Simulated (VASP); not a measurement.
# MnBC3 (Pm-3m) in VASP: further runs, part 2 of 2

VASP 6.6.1.

### Step 3. Relaxation of cell and atoms, PBE, collinear spin, ferromagnetic start

This run uses another cell than the first one, of 9.56 Å³/atom.

INCAR reads:

```
SYSTEM = MnBC3
  PREC = Accurate
  ENCUT = 600
  EDIFF = 1E-6
  ISMEAR = 0
  SIGMA = 0.1
  LREAL = .False.
  LASPH = .True.
  NELM = 150
  ALGO = Normal
  ISIF = 3
  LWAVE = .False.
  LCHARG = .False.
  ISPIN = 2
  MAGMOM = 4 0 0 0 0
  LORBIT = 11
  LMAXMIX = 4
  GGA = PE
  IBRION = 2
  NSW = 90
  EDIFFG = -0.04
```

KPOINTS reads:

```
regular mesh
0
Gamma
  6 6 6
  0 0 0
```

POSCAR reads:

```
MnBC3
1.0
    3.6297785800      0.0000000000      0.0000000000
    0.0000000000      3.6297785800      0.0000000000
    0.0000000000      0.0000000000      3.6297785800
Mn B C
1 1 3
Direct
    0.0000000000      0.0000000000      0.0000000000
    0.5000000000      0.5000000000      0.5000000000
    0.5000000000      0.5000000000      0.0000000000
    0.0000000000      0.5000000000      0.5000000000
    0.5000000000      0.0000000000      0.5000000000
```

Potentials or basis: VASP PAW PBE potentials, release 64 (Mn_pv, B, C).

Command:

```console
cat potpaw_PBE.64/Mn_pv/POTCAR potpaw_PBE.64/B/POTCAR potpaw_PBE.64/C/POTCAR > POTCAR
mpirun -np 1 vasp_std > vasp.out
```

OUTCAR:

```text
SYSTEM = MnBC3
   PREC = Accurate
   ENCUT = 600
   EDIFF = 1E-6
   ISMEAR = 0
   LREAL = .False.
   LASPH = .True.
   NELM = 150
   ISIF = 3
   ISPIN = 2
   LORBIT = 11
   GGA = PE
   IBRION = 2
   NSW = 90
   EDIFFG = -0.04

 ion  position               nearest neighbor table
   1  0.000  0.000  0.000-   3 2.57   4 2.57   5 2.57   4 2.57   5 2.57   3 2.57   4 2.57   4 2.57
                             3 2.57   5 2.57   5 2.57   3 2.57
   2  0.500  0.500  0.500-   3 1.81   4 1.81   5 1.81   3 1.81   5 1.81   4 1.81
   3  0.500  0.500  0.000-   2 1.81   2 1.81   1 2.57   1 2.57   1 2.57   1 2.57
   4  0.000  0.500  0.500-   2 1.81   2 1.81   1 2.57   1 2.57   1 2.57   1 2.57
   5  0.500  0.000  0.500-   2 1.81   2 1.81   1 2.57   1 2.57   1 2.57   1 2.57

  LATTYP: Found a simple cubic cell.
 ALAT       =     3.6297785800

  Lattice vectors:

 A1 = (   3.6297785800,   0.0000000000,   0.0000000000)
 A2 = (   0.0000000000,   3.6297785800,   0.0000000000)
 A3 = (   0.0000000000,   0.0000000000,   3.6297785800)

Analysis of symmetry for initial positions (statically):
=====================================================================
 Subroutine PRICEL returns:
 Original cell was already a primitive cell.

 Routine SETGRP: Setting up the symmetry group for a
 simple cubic supercell.

 Subroutine GETGRP returns: Found 48 space group operations
 (whereof 48 operations were pure point group operations)
 out of a pool of 48 trial point group operations.

The static configuration has the point symmetry O_h .

Analysis of symmetry for dynamics (positions and initial velocities):
=====================================================================
 Subroutine PRICEL returns:
 Original cell was already a primitive cell.

 Routine SETGRP: Setting up the symmetry group for a
 simple cubic supercell.

 Subroutine GETGRP returns: Found 48 space group operations
 (whereof 48 operations were pure point group operations)
 out of a pool of 48 trial point group operations.

The dynamic configuration has the point symmetry O_h .

Analysis of structural, dynamic, and magnetic symmetry:
=====================================================================
 Subroutine PRICEL returns:
 Original cell was already a primitive cell.

 Routine SETGRP: Setting up the symmetry group for a
 simple cubic supercell.

 Subroutine GETGRP returns: Found 48 space group operations
 (whereof 48 operations were pure point group operations)
 out of a pool of 48 trial point group operations.

The overall configuration has the point symmetry O_h .

 Subroutine INISYM returns: Found 48 space group operations
 (whereof 48 operations are pure point group operations),
 and found     1 'primitive' translations

----------------------------------------------------------------------------------------

                                     Primitive cell

  volume of cell :      47.8234

  direct lattice vectors                    reciprocal lattice vectors
     3.629778580  0.000000000  0.000000000     0.275498898  0.000000000  0.000000000
     0.000000000  3.629778580  0.000000000     0.000000000  0.275498898  0.000000000
     0.000000000  0.000000000  3.629778580     0.000000000  0.000000000  0.275498898
[... 77 lines left out ...]
   ISTART =      0    job   : 0-new  1-cont  2-samecut
   ICHARG =      2    charge: 1-file 2-atom 10-const
   ISPIN  =      2    spin polarized calculation?
   LNONCOLLINEAR =      F non collinear calculations
   LSORBIT =      F    spin-orbit coupling
   LASPH  =      T    aspherical Exc in radial PAW
   ENCUT  =  600.0 eV  44.10 Ry    6.64 a.u.   7.25  7.25  7.25*2*pi/ulx,y,z
   NELM   =    150;   NELMIN=  2; NELMDL= -5     # of ELM steps
   EDIFF  = 0.1E-05   stopping-criterion for ELM
   LREAL  =      F    real-space projection
   EDIFFG = -.4E-01   stopping-criterion for IOM
   NSW    =     90    number of steps for IOM
   IBRION =      2    ionic relax: 0-MD 1-quasi-New 2-CG
   NFREE  =      1    steps in history (QN), initial steepest desc. (CG)
   ISIF   =      3    stress and relaxation
   ISYM   =      2    0-nonsym 1-usesym 2-fastsym
   POTIM  = 0.5000    time-step for ionic-motion
   TEBEG  =    0.0;   TEEND  =   0.0 temperature during run
   PSTRESS=    0.0 pullay stress
   NELECT =      28.0000    total number of electrons
   NUPDOWN=      -1.0000    fix difference up-down
   EMIN   =  10.00;   EMAX   =-10.00  energy-range for DOS
   EFERMI =   0.00;   METHOD = LEGACY
   ISMEAR =     0;   SIGMA  =   0.10  broadening in eV -4-tet -1-fermi 0-gaus
   EFERMI_NEDOS =   21; number of points for ismear=-14 and -15
   IALGO  =     38    algorithm
   IMIX   =      4    mixing-type and parameters
     AMIX     =   0.40;   BMIX     =  1.00
     AMIX_MAG =   1.60;   BMIX_MAG =  1.00
  volume/ion in A,a.u.               =       9.56        64.55
  Fermi-wavevector in a.u.,A,eV,Ry     =   1.369559  2.588091 25.520333  1.875692
  Thomas-Fermi vector in A             =   2.495423
   LORBIT       =     11    0 simple, 1 ext, 2 COOP (PROOUT), +10 PAW based schemes
   GGA     = PE    functional components
   LHFCALC =     F    Hartree Fock is set to
   AEXX    =    0.0000 exact exchange contribution
   IVDW    =     0    specifies the selected vdW correction
   LEPSILON=     F    determine dielectric tensor
   LRPA    =     F    only Hartree local field effects (RPA)
 conjugate gradient relaxation of ions
 spin polarized calculation
 Gauss-broadening in eV      SIGMA  =   0.10
  energy-cutoff  :      600.00
  volume of cell :       47.82
 maximum number of plane-waves:      1628
 NGX is ok and might be reduce to    30

--------------------------------------- Ionic step        1  -------------------------------------------

 number of electron      27.9999989 magnetization       0.0003198

 number of electron      27.9999989 magnetization      -0.0001294

 Free energy of the ion-electron system (eV)
  ---------------------------------------------------
  ext. energy  EPLUGINS =         0.00000000
  ---------------------------------------------------
  free energy    TOTEN  =       -30.67659641 eV

  energy without entropy =      -30.64484415  energy(sigma->0) =      -30.66072028

------------------------ aborting loop because EDIFF is reached ----------------------------------------

  FORCE on cell =-STRESS in cart. coord.  units (eV):
  Direction    XX          YY          ZZ          XY          YZ          ZX
  --------------------------------------------------------------------------------------
  -------------------------------------------------------------------------------------
  Total       -9.3978808     -9.3978808     -9.3978808      0.0000000      0.0000000      0.0000000
  in kB     -314.8474031   -314.8474031   -314.8474031      0.0000000      0.0000000      0.0000000
  external PRESSURE =    -314.8474031 kB  Pullay stress =       0.0000000 kB
[... 67 lines left out ...]
--------------------------------------- Ionic step        3  -------------------------------------------

 number of electron      28.0000007 magnetization      -0.0954708

 Free energy of the ion-electron system (eV)
  ---------------------------------------------------
  ext. energy  EPLUGINS =         0.00000000
  ---------------------------------------------------
  free energy    TOTEN  =       -31.77744078 eV

  energy without entropy =      -31.75168306  energy(sigma->0) =      -31.76456192

 E-fermi :   8.6447     XC(G=0): -12.9313

 val. band max:        8.6381246646   @ k =   0.5000   0.5000   0.1667
 cond. band min:       8.6491586783   @ k =   0.5000   0.5000   0.1667
 fundamental gap:      0.0110340137
 Fermi energy:         8.6447296455

 spin component 1

 k-point     1 :       0.0000    0.0000    0.0000
  band No.  band energies     occupation
      1     -39.3446      1.00000
      2     -39.3446      1.00000
      3     -39.3446      1.00000
      4      -8.9970      1.00000
      5       0.5776      1.00000
      6       0.5776      1.00000
[... 436 lines left out ...]
      6      -3.3435      1.00000
[... 12 lines left out ...]
     19      13.0059      0.00000
     20      13.0059      0.00000
 Fermi energy:         8.6447296455

 spin component 2

 k-point     1 :       0.0000    0.0000    0.0000
  band No.  band energies     occupation
      1     -39.4454      1.00000
      2     -39.4454      1.00000
      3     -39.4454      1.00000
      4      -8.9994      1.00000
      5       0.5725      1.00000
      6       0.5725      1.00000
[... 481 lines left out ...]
  FREE ENERGIE OF THE ION-ELECTRON SYSTEM (eV)
  ---------------------------------------------------
  free  energy   TOTEN  =       -31.7774407802 eV

  energy  without entropy=      -31.7516830619  energy(sigma->0) =      -31.76456192

 reached required accuracy - stopping structural energy minimisation

 total charge

# of ion       s       p       d       tot
------------------------------------------
    1        0.230   6.182   5.159  11.571
    2        0.657   1.320   0.000   1.977
    3        0.980   1.311   0.000   2.291
    4        0.980   1.311   0.000   2.291
    5        0.980   1.311   0.000   2.291
--------------------------------------------------
tot          3.827  11.435   5.159  20.421

 magnetization (x)

# of ion       s       p       d       tot
------------------------------------------
    1       -0.001  -0.001  -0.092  -0.094
    2       -0.000  -0.006   0.000  -0.006
    3       -0.001   0.003   0.000   0.001
    4       -0.001   0.003   0.000   0.001
    5       -0.001   0.003   0.000   0.001
--------------------------------------------------
tot         -0.005   0.001  -0.092  -0.096
```

It took 5.6 min on 1 thread of Intel Xeon Platinum 8175M at 2.50GHz (Skylake/Cascade Lake), shared host; peak memory 0.22 GiB.

What came out:

```yaml
Free_energy: -31.7774 eV
Relaxed_volume: 7.67 Å³/atom
Relaxed_cell: a = 3.372 Å, b = 3.372 Å, c = 3.372 Å, α = 90.00°, β = 90.00°, γ = 90.00°
Space_group_after_relaxing_to_0.1_Å: Pm-3m (No. 221)
Energy_gained_by_relaxing: 220.2 meV/atom
Ionic_steps: 3
Pressure_after_relaxing: 0.5 GPa
Net_moment: -0.10 μB per cell
Site_moments: Mn -0.09; B -0.01; C +0.00 μB
Valence_electrons_inside_the_program's_atomic_spheres: Mn 11.57; B 1.98; C 2.29
```

The path:
```csv
step,energy change (eV),largest force (eV/Å),pressure (GPa),volume (Å³)
1,0.0000,0.0000,-31.48,47.82
2,-1.0004,0.0000,16.22,35.96
3,-1.1008,0.0000,0.52,38.34
```

Final structure:
```
Mn B C
1.0
     3.37201    0.00000    0.00000
     0.00000    3.37201    0.00000
     0.00000    0.00000    3.37201
Mn B C
1 1 3
Direct
  0.00000 0.00000 0.00000
  0.50000 0.50000 0.50000
  0.50000 0.50000 0.00000
  0.00000 0.50000 0.50000
  0.50000 0.00000 0.50000
```

Levels at points of the mesh, in eV from the Fermi level:
Spin up:
```
           k point  band 12  band 13  band 14  band 15  band 16  band 17
(0.00, 0.00, 0.00)    -0.54    -0.14    -0.14     0.94     1.06     1.06
(0.50, 0.00, 0.00)    -1.55    -1.03    -1.03    -1.01    -0.43     0.05
(0.50, 0.50, 0.00)    -0.46    -0.32    -0.32    -0.01     0.57     2.47
(0.50, 0.50, 0.50)    -0.14     0.35     0.35     0.35     2.60     2.60
```
Spin down:
| k point | band 10 | band 11 | band 12 | band 13 | band 14 | band 15 | band 16 | band 17 | band 18 | band 19 |
| --- | --- | --- | --- | --- | --- | --- | --- | --- | --- | --- |
| (0.00, 0.00, 0.00) | -0.76 | -0.76 | -0.76 | -0.03 | -0.03 | 0.92 | 1.07 | 1.07 | 1.07 | 1.71 |
| (0.50, 0.00, 0.00) | -2.29 | -1.55 | -1.55 | -1.17 | -1.17 | -0.97 | -0.66 | 0.13 | 3.12 | 3.52 |
| (0.50, 0.50, 0.00) | -3.38 | -3.38 | -0.34 | -0.32 | -0.32 | 0.10 | 0.35 | 2.46 | 2.63 | 2.63 |
| (0.50, 0.50, 0.50) | -6.10 | -0.02 | -0.02 | 0.13 | 0.13 | 0.13 | 2.59 | 2.59 | 3.57 | 4.37 |

Caveat: the volume moved by over 15 % at a fixed basis, so the end points are rough.
